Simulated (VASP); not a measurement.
Wanted: the native input for a VASP 6.6.1 run.

```
Task                    : single point
Functional              : PBEsol
Potentials or basis     : VASP PAW PBE potentials, release 64 (Mg, B)
Cutoff                  : 520 eV
k mesh                  : 15 × 15 × 12
Occupations             : gaussian, width 0.1 eV
Spin                    : no spin polarisation
Dipole correction       : no
k mesh for the DOS      : 23 × 23 × 18
Occupations for the DOS : tetrahedron
Further INCAR settings  : ALGO = Normal; EDIFF = 1e-06
```

MgB2:

```
CELL_PARAMETERS angstrom
3.06179 0.00000 0.00000
-1.53089 2.65159 0.00000
0.00000 0.00000 3.50433
ATOMIC_POSITIONS crystal
Mg 0.00000 0.00000 0.00000
B 0.33333 0.66667 0.50000
B 0.66667 0.33333 0.50000
```

The input as run:

POSCAR

```
MgB2
1.0
    3.0617870694      0.0000000000      0.0000000000
   -1.5308935347      2.6515853831      0.0000000000
    0.0000000000      0.0000000000      3.5043257982
Mg B
1 2
Direct
    0.0000000000      0.0000000000      0.0000000000
    0.3333333333      0.6666666667      0.5000000000
    0.6666666667      0.3333333333      0.5000000000
```

INCAR.step1

```
PREC = Accurate
ENCUT = 520
EDIFF = 1E-6
ISMEAR = 0
SIGMA = 0.1
LREAL = False
LASPH = True
NELM = 120
ALGO = Normal
ISIF = 2
LWAVE = False
LCHARG = True
GGA = PS
NBANDS = 11
GGA_COMPAT = False
NEDOS = 2001
LORBIT = 11
```

KPOINTS.step1

```
regular mesh
0
Gamma
  15 15 12
```

INCAR.step2

```
PREC = Accurate
ENCUT = 520
EDIFF = 1E-6
ISMEAR = -5
SIGMA = 0.1
LREAL = False
LASPH = True
NELM = 120
ALGO = Normal
ISIF = 2
LWAVE = False
LCHARG = False
GGA = PS
LORBIT = 10
NEDOS = 1001
ICHARG = 11
GGA_COMPAT = False
```

KPOINTS.step2

```
regular mesh
0
Gamma
  23 23 18
```

Potentials or basis: VASP PAW PBE potentials, release 64 (Mg, B).

Command:

```bash
$ cat potpaw_PBE.64/Mg/POTCAR potpaw_PBE.64/B/POTCAR > POTCAR
$ cp INCAR.step1 INCAR
$ cp KPOINTS.step1 KPOINTS
$ mpirun -np 1 vasp_std > vasp.out
$ cp INCAR.step2 INCAR
$ cp KPOINTS.step2 KPOINTS
$ mpirun -np 1 vasp_std > vasp.out
```

It gave:

```yaml
Valence_electrons_inside_the_program's_atomic_spheres: Mg 0.40; B 1.93
```

Run time: 2.5 min on 1 thread of Intel Xeon 8259CL, with other jobs on the host, peak memory 0.27 GiB.
